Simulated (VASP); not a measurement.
Here is a VASP 6.6.1 calculation.

File INCAR:

```
SYSTEM = ZnO
  ALGO = Normal
  EDIFF = 1E-6
  ENCUT = 600
  GGA = PE
  GGA_COMPAT = .False.
  ISIF = 2
  ISMEAR = 0
  LASPH = .True.
  LCHARG = .True.
  LELF = .True.
  LREAL = .False.
  LVHAR = .True.
  LWAVE = .False.
  NBANDS = 26
  NELM = 120
  PREC = Accurate
  SIGMA = 0.02
```

Contents of KPOINTS:

```
k-points
0
Gamma
  9 9 6
  0 0 0
```

File POSCAR:

```
ZnO
1.0
    3.2799023286      0.0000000000      0.0000000000
   -1.6399511643      2.8404787385      0.0000000000
    0.0000000000      0.0000000000      5.2940630302
Zn O
2 2
Direct
    0.3333333333      0.6666666667     -0.0010388213
    0.6666666667      0.3333333333      0.4989611787
    0.3333333333      0.6666666667      0.3780388213
    0.6666666667      0.3333333333      0.8780388213
```

Potentials or basis: VASP PAW PBE potentials, release 64 (Zn, O).

Run with:

```sh
$ cat potpaw_PBE.64/Zn/POTCAR potpaw_PBE.64/O/POTCAR > POTCAR
$ mpirun -np 1 vasp_std > vasp.out
```

**Question.** Predict the pressure.

**Answer.** 0.7 GPa.

**Question.** Estimate the band gap on the k mesh.

**Answer.** 0.73 eV.

Caveat: semilocal functionals underestimate gaps, and a narrow one can read as zero.

The PBE single point behind this (4 atoms in its input) took 74 s of wall time on one MPI rank of Intel Xeon (Emerald Rapids). The host was shared, so the time is rough.
